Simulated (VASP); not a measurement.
# Ca2Mg4As4Pd (a cell with a defect) in VASP: a series of runs

Runs on Ca2Mg4As4Pd (a cell with a defect). Level: PBE. Tasks: single point, molecular dynamics.

All numbers are computed with VASP 6.6.1; they aren't measurements. Logs are shortened: lines on timing, memory, paths and dates and some standing lists are left out, and cuts for length are marked.

### Step 1. The cell of the first run

The cell holds a defect, 11 atoms: a = 7.812 Å, b = 4.516 Å, c = 7.433 Å, α = 90.25°, β = 90.27°, γ = 90.05°.

### Step 2. Single point, PBE

Input file INCAR:

```
PREC     = Accurate       # precision mode
ENCUT    = 520            # plane-wave cutoff, eV
EDIFF    = 1E-7           # SCF threshold, eV
ISMEAR   = -1             # smearing method
SIGMA    = 0.05           # smearing width, eV
LREAL    = F              # projectors in reciprocal space
LASPH    = T              # aspherical terms in the spheres
NELM     = 100            # most SCF steps
ALGO     = Normal         # electronic algorithm
ISIF     = 2              # what is computed and relaxed
LWAVE    = F              # write WAVECAR
LCHARG   = F              # write CHGCAR
GGA      = PE             # functional
NBANDS   = 40             # bands
```

Input file KPOINTS:

```
regular mesh
0
Gamma
  2 3 2
```

Input file POSCAR:

```
Ca2Mg4As4Pd
1.0
    6.7671690000      3.9031040000     -0.0183360000
   -2.2597760000      3.9101240000     -0.0097190000
   -0.0070780000     -0.0225230000      7.4330260000
Ca Mg As Pd
2 4 4 1
Direct
    0.9861272700      0.9712719985      0.0341537110
    0.5128335447      0.4879477841      0.0397816018
    0.1910584683      0.5200541842      0.6660044852
    0.6735617245      0.0283858603      0.6033252554
    0.3449890771      0.0467742299      0.3669265140
    0.8396922944      0.4946769479      0.3575260416
    0.1760560334      0.5538427788      0.2831749763
    0.6551764494      0.9829077420      0.2417960324
    0.3129892036      0.0276853179      0.7461456537
    0.8505361413      0.4677678979      0.7657727374
    0.0417682724      0.0572017912      0.4684548133
```

Potentials or basis: VASP PAW PBE potentials, release 64 (Ca_sv, Mg, As, Pd).

Run with:

```bash
$ cat potpaw_PBE.64/Ca_sv/POTCAR potpaw_PBE.64/Mg/POTCAR potpaw_PBE.64/As/POTCAR potpaw_PBE.64/Pd/POTCAR > POTCAR
$ mpirun -np 1 vasp_std > vasp.out
```

OUTCAR:

```text
PREC = Accurate
   ENCUT = 520
   EDIFF = 1E-7
   ISMEAR = -1
   LREAL = F
   LASPH = T
   NELM = 100
   ISIF = 2
   GGA = PE

 ion  position               nearest neighbor table
   1  0.986  0.971  0.034-   8 3.02   7 3.03  11 3.28
   2  0.513  0.488  0.040-   8 2.91   8 2.95   5 3.42
   3  0.191  0.520  0.666-   9 2.49   9 2.55  10 2.78  11 2.80   7 2.85  11 3.07   5 3.31   5 3.48
                             6 3.57
   4  0.674  0.028  0.603-  10 2.70   8 2.70   9 3.01  11 3.05   6 3.08   5 3.11  10 3.13   6 3.29

   5  0.345  0.047  0.367-  11 2.49   8 2.62   7 2.66   7 2.72   9 2.83   4 3.11   3 3.31   2 3.42
                             3 3.48
   6  0.840  0.495  0.358-  11 2.66   7 2.70   8 2.77   8 2.85  10 3.04   4 3.08  11 3.10   4 3.29
                             3 3.57
   7  0.176  0.554  0.283-   5 2.66   6 2.70   5 2.72  11 2.84   3 2.85  11 2.86   1 3.03
   8  0.655  0.983  0.242-   5 2.62   4 2.70   6 2.77   6 2.85   2 2.91   2 2.95   1 3.02
   9  0.313  0.028  0.746-   3 2.49   3 2.55   5 2.83  11 2.95   4 3.01
  10  0.851  0.468  0.766-   4 2.70   3 2.78   6 3.04   4 3.13
  11  0.042  0.057  0.468-   5 2.49   6 2.66   3 2.80   7 2.84   7 2.86   9 2.95   4 3.05   3 3.07
                             6 3.10   1 3.28

  LATTYP: Found a triclinic cell.
 ALAT       =     8.6808729635
 B/A-ratio  =     0.5202432542
 C/A-ratio  =     0.8999226870
 COS(alpha) =     0.0008641317
 COS(beta)  =     0.0044618818
 COS(gamma) =     0.5165621591

  Lattice vectors:

 A1 = (  -2.2668540000,   3.8876010000,   7.4233070000)
 A2 = (  -2.2597760000,   3.9101240000,  -0.0097190000)
 A3 = (  -6.7671690000,  -3.9031040000,   0.0183360000)

Analysis of symmetry for initial positions (statically):
=====================================================================
 Subroutine PRICEL returns:
 Original cell was already a primitive cell.

 Routine SETGRP: Setting up the symmetry group for a
 triclinic supercell.

 Subroutine GETGRP returns: Found  1 space group operations
 (whereof  1 operations were pure point group operations)
 out of a pool of  2 trial point group operations.

The static configuration has the point symmetry C_1 .

Analysis of symmetry for dynamics (positions and initial velocities):
=====================================================================
 Subroutine PRICEL returns:
 Original cell was already a primitive cell.

 Routine SETGRP: Setting up the symmetry group for a
 triclinic supercell.

 Subroutine GETGRP returns: Found  1 space group operations
 (whereof  1 operations were pure point group operations)
 out of a pool of  2 trial point group operations.

The dynamic configuration has the point symmetry C_1 .

 Subroutine INISYM returns: Found  1 space group operations
 (whereof  1 operations are pure point group operations),
 and found     1 'primitive' translations

----------------------------------------------------------------------------------------

                                     Primitive cell

  volume of cell :     262.2390

  direct lattice vectors                    reciprocal lattice vectors
     6.767169000  3.903104000 -0.018336000     0.110829548  0.064052409  0.000299623
    -2.259776000  3.910124000 -0.009719000    -0.110629829  0.191811306  0.000475867
    -0.007078000 -0.022523000  7.433026000     0.000128744  0.000408808  0.134536072

  length of vectors
     7.812114523  4.516165600  7.433063494     0.128007771  0.221428911  0.134536754

  position of ions in fractional coordinates (direct lattice)
     0.986127270  0.971271999  0.034153711
     0.512833545  0.487947784  0.039781602
     0.191058468  0.520054184  0.666004485
     0.673561724  0.028385860  0.603325255
     0.344989077  0.046774230  0.366926514
     0.839692294  0.494676948  0.357526042
     0.176056033  0.553842779  0.283174976
     0.655176449  0.982907742  0.241796032
     0.312989204  0.027685318  0.746145654
     0.850536141  0.467767898  0.765772737
     0.041768272  0.057201791  0.468454813

  ion indices of the primitive-cell ions
[... 48 lines left out ...]
   EFERMI =   0.00;   METHOD = LEGACY
   ISMEAR =    -1;   SIGMA  =   0.05  broadening in eV -4-tet -1-fermi 0-gaus
   EFERMI_NEDOS =   21; number of points for ismear=-14 and -15
   IALGO  =     38    algorithm
   IMIX   =      4    mixing-type and parameters
     AMIX     =   0.40;   BMIX     =  1.00
     AMIX_MAG =   1.60;   BMIX_MAG =  1.00
  volume/ion in A,a.u.               =      23.84       160.88
  Fermi-wavevector in a.u.,A,eV,Ry     =   0.990038  1.870900 13.336084  0.980175
  Thomas-Fermi vector in A             =   2.121679
   LORBIT       =      0    0 simple, 1 ext, 2 COOP (PROOUT), +10 PAW based schemes
   GGA     = PE    functional components
   LHFCALC =     F    Hartree Fock is set to
   AEXX    =    0.0000 exact exchange contribution
   IVDW    =     0    specifies the selected vdW correction
   LEPSILON=     F    determine dielectric tensor
   LRPA    =     F    only Hartree local field effects (RPA)
 non-spin polarized calculation
  energy-cutoff  :      520.00
  volume of cell :      262.24
 maximum number of plane-waves:      7114
 NGX is ok and might be reduce to    60
   NGX = 29   NGY = 17   NGZ = 27

 number of electron      58.0000000 magnetization

 Free energy of the ion-electron system (eV)
  ---------------------------------------------------
  ext. energy  EPLUGINS =         0.00000000
  ---------------------------------------------------
  free energy    TOTEN  =       -41.40911961 eV

  energy without entropy =      -41.39835054  energy(sigma->0) =      -41.40373508

 E-fermi :   3.6368     XC(G=0):  -9.0486

 val. band max:        3.5669983261   @ k =  -0.0000   0.0000   0.5000
 cond. band min:       3.6931141219   @ k =   0.0000   0.0000   0.0000
 fundamental gap:      0.1261157958
 Fermi energy:         3.6367704195

 k-point     1 :       0.0000    0.0000    0.0000
  band No.  band energies     occupation
      1     -37.9942      2.00000
      2     -37.8261      2.00000
      3     -19.0352      2.00000
      4     -18.9992      2.00000
      5     -18.9774      2.00000
      6     -18.8640      2.00000
[... 32 lines left out ...]
     39       6.8391      0.00000
[... 300 lines left out ...]
     39       6.9041      0.00000
     40       7.0694      0.00000

------------------------ aborting loop because EDIFF is reached ----------------------------------------

  FORCE on cell =-STRESS in cart. coord.  units (eV):
  Direction    XX          YY          ZZ          XY          YZ          ZX
  --------------------------------------------------------------------------------------
  -------------------------------------------------------------------------------------
  Total       -2.6738038     -0.4018054     -4.5306861     -0.2057460     -0.5177452      1.0935544
  in kB      -16.3358889     -2.4548730    -27.6807089     -1.2570273     -3.1632192      6.6811869
  external PRESSURE =     -15.4904903 kB  Pullay stress =       0.0000000 kB

 VOLUME and BASIS-vectors are now :
 -----------------------------------------------------------------------------
  energy-cutoff  :      520.00
  volume of cell :      262.24
      direct lattice vectors                 reciprocal lattice vectors
     6.767169000  3.903104000 -0.018336000     0.110829548  0.064052409  0.000299623
    -2.259776000  3.910124000 -0.009719000    -0.110629829  0.191811306  0.000475867
    -0.007078000 -0.022523000  7.433026000     0.000128744  0.000408808  0.134536072

 POSITION                                       TOTAL-FORCE (eV/Angst)
 -----------------------------------------------------------------------------------
      4.47819      7.64598      0.22634         0.161003      0.372889     -0.791684
      2.36750      3.90868      0.28155        -0.337504     -0.176737     -1.114107
      0.11300      2.76420      4.94187        -0.849158     -0.042625     -0.292024
      4.48969      2.72639      4.47191         0.246874     -0.391250      1.127274
      2.22630      1.52116      2.72059         0.269954      0.020729      0.309695
      4.56195      5.20360      2.63730        -0.019395      0.267051      0.583377
     -0.06216      2.84638      2.09624        -0.077399     -0.500941     -0.510635
      2.21083      6.39507      1.77571         0.214521      0.413951      0.329919
      2.05021      1.31308      5.54011         1.255029      0.408469      0.504094
      4.69325      5.13151      5.67187        -0.561727     -0.056646     -0.359009
      0.15007      0.37614      3.48071        -0.302198     -0.314892      0.213099
 -----------------------------------------------------------------------------------
    total drift:                               -0.000113      0.000233     -0.000267

  FREE ENERGIE OF THE ION-ELECTRON SYSTEM (eV)
  ---------------------------------------------------
  free  energy   TOTEN  =       -41.4091196146 eV

  energy  without entropy=      -41.3983505367  energy(sigma->0) =      -41.40373508
```

Run time: 1.9 min. Hardware: 1 thread of Intel Xeon Platinum 8259CL at 2.50GHz (Skylake/Cascade Lake), shared host; peak memory 0.38 GiB.

Results:

```yaml
Free_energy: -41.4091 eV
Pressure: -1.5 GPa
Largest_force: 1.413 eV/Å
Band_gap_on_the_k_mesh: 0.13 eV
```

Forces in eV/Å, atoms in the order of the input:
```
Ca   0.161  0.373 -0.792
Ca  -0.338 -0.177 -1.114
Mg  -0.849 -0.043 -0.292
Mg   0.247 -0.391  1.127
Mg   0.270  0.021  0.310
Mg  -0.019  0.267  0.583
As  -0.077 -0.501 -0.511
As   0.215  0.414  0.330
As   1.255  0.408  0.504
As  -0.562 -0.057 -0.359
Pd  -0.302 -0.315  0.213
```

Caveat: the k points lie up to 0.46 Å⁻¹ apart.

### Step 3. Single point, PBE

Input file INCAR:

```
PREC = Accurate
ENCUT = 520
EDIFF = 1E-7
ISMEAR = -1
SIGMA = 0.05
LREAL = False
LASPH = True
NELM = 100
ALGO = Normal
ISIF = 2
LWAVE = False
LCHARG = False
GGA = PE
NBANDS = 40
```

KPOINTS is that of step 2.

Input file POSCAR:

```
Ca2Mg4As4Pd
1.0
    6.7671690000      3.9031040000     -0.0183360000
   -2.2597760000      3.9101240000     -0.0097190000
   -0.0070780000     -0.0225230000      7.4330260000
Ca Mg As Pd
2 4 4 1
Direct
    0.9890261658      0.9676479116      0.0211475587
    0.5101905191      0.4648175637      0.0211768956
    0.1814698027      0.5894991656      0.6672445075
    0.6678330528      0.0151019104      0.6226613713
    0.3570570531      0.0604933911      0.3667572175
    0.8349223773      0.5072091617      0.3742213067
    0.1677491559      0.5530338657      0.2712956721
    0.6585353048      0.9863734124      0.2497507027
    0.3314878147      0.0137826814      0.7529373790
    0.8508683163      0.4641647372      0.7689121145
    0.0337295681      0.0589096486      0.4676571841
```

Potentials or basis: VASP PAW PBE potentials, release 64 (Ca_sv, Mg, As, Pd).

Run with:

```bash
$ cat potpaw_PBE.64/Ca_sv/POTCAR potpaw_PBE.64/Mg/POTCAR potpaw_PBE.64/As/POTCAR potpaw_PBE.64/Pd/POTCAR > POTCAR
$ mpirun -np 1 vasp_std > vasp.out
```

Run time: 1.8 min. Hardware: 1 thread of Intel Xeon Platinum 8259CL at 2.50GHz (Skylake/Cascade Lake), shared host; peak memory 0.39 GiB.

The run converged. Its results:

- Free energy: -41.6563 eV
- Pressure: -2.2 GPa
- Largest force: 2.624 eV/Å
- Band gap on the k mesh: 0.17 eV

Forces on the atoms (eV/Å):
```
Ca  -0.065  0.370 -0.242
Ca  -0.286  0.221 -0.596
Mg   0.182 -2.461 -0.890
Mg   0.398 -0.245  0.632
Mg  -0.576 -0.583  0.469
Mg   0.022  0.152  0.256
As   0.099 -0.191 -0.012
As   0.446  0.360  0.136
As   0.242  2.307  0.641
As  -0.516 -0.032 -0.345
Pd   0.052  0.102 -0.050
```

Stress tensor (GPa, compression positive):
```
-2.95  0.40  0.64
 0.40 -0.49  0.06
 0.64  0.06 -3.24
```

Levels at points of the mesh, in eV from the valence-band top:
| k point | band 27 | band 28 | band 29 | band 30 | band 31 | band 32 |
| --- | --- | --- | --- | --- | --- | --- |
| (0.00, 0.00, 0.00) | -0.61 | -0.30 | -0.27 | 0.17 | 0.88 | 1.11 |
| (0.50, 0.00, 0.00) | -1.06 | -0.32 | -0.24 | 1.18 | 1.33 | 1.74 |
| (0.00, 0.00, 0.50) | -0.88 | -0.28 | 0.00 | 0.67 | 1.06 | 1.22 |
| (0.50, 0.00, 0.50) | -1.10 | -0.73 | -0.23 | 0.96 | 1.37 | 1.89 |

Caveat: the k points lie up to 0.46 Å⁻¹ apart.

### Step 4. Single point, PBE

INCAR is that of step 3.

KPOINTS is that of step 3.

Input file POSCAR:

```
Ca2Mg4As4Pd
1.0
    6.7671690000      3.9031040000     -0.0183360000
   -2.2597760000      3.9101240000     -0.0097190000
   -0.0070780000     -0.0225230000      7.4330260000
Ca Mg As Pd
2 4 4 1
Direct
    0.9931339318      0.9711578462      0.0067763502
    0.5063132141      0.4507303535     -0.0020555010
    0.1569612497      0.5923015190      0.6530864576
    0.6671832094     -0.0097570843      0.6516469392
    0.3554295804      0.0658785015      0.3751599187
    0.8320680558      0.5220546926      0.3935416948
    0.1601824707      0.5499947526      0.2605125429
    0.6647228444      0.9906496025      0.2577888846
    0.3548305416      0.0169940583      0.7625707670
    0.8482678109      0.4632864775      0.7697047636
    0.0267803655      0.0607967361      0.4666930976
```

Run with:

```bash
$ cat potpaw_PBE.64/Ca_sv/POTCAR potpaw_PBE.64/Mg/POTCAR potpaw_PBE.64/As/POTCAR potpaw_PBE.64/Pd/POTCAR > POTCAR
$ mpirun -np 1 vasp_std > vasp.out
```

It took 1.9 min on 1 thread of Intel Xeon Platinum 8259CL at 2.50GHz (Skylake/Cascade Lake), shared host; peak memory 0.38 GiB.

The run converged. Its results:

| Quantity | Value |
| --- | --- |
| Free energy | -42.0233 eV |
| Pressure | -2.6 GPa |
| Largest force | 0.996 eV/Å |
| Band gap on the k mesh | 0.27 eV |

Forces on the atoms (eV/Å):
```
Ca  -0.141  0.314  0.321
Ca  -0.214  0.583  0.289
Mg   0.716 -0.515 -0.462
Mg   0.580  0.065 -0.282
Mg  -0.208 -0.370  0.261
Mg  -0.119 -0.144 -0.325
As   0.163 -0.062  0.347
As   0.197  0.304  0.195
As  -0.480 -0.118  0.078
As  -0.473 -0.120 -0.085
Pd  -0.022  0.063 -0.336
```

Stress tensor (GPa, compression positive):
```
-2.58  0.48  0.35
 0.48 -2.09 -0.12
 0.35 -0.12 -3.15
```

Levels at points of the mesh, in eV from the valence-band top:
```
           k point  band 25  band 26  band 27  band 28  band 29  band 30  band 31  band 32  band 33  band 34
(0.00, 0.00, 0.00)    -1.03    -0.64    -0.50    -0.38    -0.17     0.27     1.18     1.27     2.29     2.47
(0.50, 0.00, 0.00)    -1.20    -0.97    -0.96    -0.33    -0.21     1.41     1.55     1.89     2.15     2.91
(0.00, 0.00, 0.50)    -1.09    -0.87    -0.83    -0.10     0.00     0.75     1.12     1.51     1.75     1.88
(0.50, 0.00, 0.50)    -1.42    -1.17    -1.01    -0.70    -0.20     1.18     1.42     2.19     2.24     2.51
```

Caveat: the k points lie up to 0.46 Å⁻¹ apart.

### Step 5. Molecular dynamics, PBE

Input file INCAR:

```
PREC = Accurate
ENCUT = 520
EDIFF = 1E-5
ISMEAR = -1
SIGMA = 0.05
LREAL = F
LASPH = T
NELM = 100
ALGO = Normal
ISIF = 2
LWAVE = F
LCHARG = F
GGA = PE
IBRION = 0
NSW = 40
POTIM = 1.0
TEBEG = 300.0
TEEND = 300.0
ISYM = 0
NELMIN = 4
RANDOM_SEED = 963524 0 0
MDALGO = 2
SMASS = 0
```

KPOINTS is that of step 4.

Input file POSCAR:

```
Ca2Mg4As4Pd
1.0
    6.7671690000      3.9031040000     -0.0183360000
   -2.2597760000      3.9101240000     -0.0097190000
   -0.0070780000     -0.0225230000      7.4330260000
Ca Mg As Pd
2 4 4 1
Direct
    0.9869710000      0.9801360000      0.0378750000
    0.5109670000      0.5120210000      0.0450630000
    0.1828670000      0.4649810000      0.6567500000
    0.6799840000      0.0259480000      0.6060700000
    0.3377610000      0.0289470000      0.3734280000
    0.8466090000      0.4899610000      0.3521440000
    0.1825920000      0.5500810000      0.2918940000
    0.6544320000      0.9823460000      0.2358800000
    0.3033730000      0.0380990000      0.7435530000
    0.8468050000      0.4742400000      0.7601540000
    0.0479480000      0.0542370000      0.4701030000
```

Run with:

```bash
$ cat potpaw_PBE.64/Ca_sv/POTCAR potpaw_PBE.64/Mg/POTCAR potpaw_PBE.64/As/POTCAR potpaw_PBE.64/Pd/POTCAR > POTCAR
$ mpirun -np 1 vasp_std > vasp.out
```

Wall time 19 min (1 thread of Intel Xeon Platinum 8259CL at 2.50GHz (Skylake/Cascade Lake), shared host); peak memory 0.49 GiB.

Step by step:
| step | potential energy change (eV) | largest force (eV/Å) | pressure (GPa) | volume (Å³) | temperature (K) |
| --- | --- | --- | --- | --- | --- |
| 1 | 0.0000 | 3.8179 | 0.27 | 262.24 | 300 |
| 2 | -0.0052 | 3.7770 | 0.27 | 262.24 | 304 |
| 3 | -0.0199 | 3.7096 | 0.25 | 262.24 | 315 |
| 4 | -0.0434 | 3.6170 | 0.22 | 262.24 | 333 |
| 5 | -0.0749 | 3.5020 | 0.17 | 262.24 | 355 |
| 6 | -0.1134 | 3.3683 | 0.12 | 262.24 | 382 |
| 7 | -0.1578 | 3.2188 | 0.05 | 262.24 | 410 |
| 8 | -0.2067 | 3.0579 | -0.02 | 262.24 | 437 |
| 9 | -0.2588 | 2.8896 | -0.11 | 262.24 | 461 |
| 10 | -0.3128 | 2.7180 | -0.19 | 262.24 | 479 |
| 11 | -0.3674 | 2.5474 | -0.28 | 262.24 | 490 |
| 12 | -0.4214 | 2.3810 | -0.37 | 262.24 | 492 |
| 13 | -0.4739 | 2.2219 | -0.46 | 262.24 | 486 |
| 14 | -0.5242 | 2.0724 | -0.54 | 262.24 | 472 |
| 15 | -0.5718 | 1.9340 | -0.63 | 262.24 | 451 |
| 16 | -0.6164 | 1.8078 | -0.70 | 262.24 | 425 |
| 17 | -0.6579 | 1.6940 | -0.78 | 262.24 | 396 |
| 18 | -0.6964 | 1.5926 | -0.85 | 262.24 | 367 |
| 19 | -0.7321 | 1.5462 | -0.91 | 262.24 | 337 |
| 20 | -0.7652 | 1.5329 | -0.97 | 262.24 | 310 |
| 21 | -0.7959 | 1.5183 | -1.03 | 262.24 | 284 |
| 22 | -0.8245 | 1.5030 | -1.08 | 262.24 | 262 |
| 23 | -0.8514 | 1.4867 | -1.13 | 262.24 | 242 |
| 24 | -0.8767 | 1.4697 | -1.18 | 262.24 | 225 |
| 25 | -0.9007 | 1.4518 | -1.23 | 262.24 | 211 |
| 26 | -0.9236 | 1.4331 | -1.27 | 262.24 | 200 |
| 27 | -0.9457 | 1.4137 | -1.31 | 262.24 | 190 |
| 28 | -0.9670 | 1.3937 | -1.36 | 262.24 | 183 |
| 29 | -0.9878 | 1.3728 | -1.40 | 262.24 | 179 |
| 30 | -1.0082 | 1.3513 | -1.43 | 262.24 | 176 |
| 31 | -1.0283 | 1.3289 | -1.47 | 262.24 | 174 |
| 32 | -1.0482 | 1.3058 | -1.51 | 262.24 | 175 |
| 33 | -1.0680 | 1.2817 | -1.55 | 262.24 | 177 |
| 34 | -1.0878 | 1.2568 | -1.59 | 262.24 | 181 |
| 35 | -1.1077 | 1.2309 | -1.63 | 262.24 | 186 |
| 36 | -1.1277 | 1.2040 | -1.66 | 262.24 | 193 |
| 37 | -1.1479 | 1.1759 | -1.70 | 262.24 | 201 |
| 38 | -1.1683 | 1.1468 | -1.74 | 262.24 | 211 |
| 39 | -1.1889 | 1.1164 | -1.78 | 262.24 | 222 |
| 40 | -1.2098 | 1.0850 | -1.82 | 262.24 | 235 |

Caveat: the k points lie up to 0.46 Å⁻¹ apart.
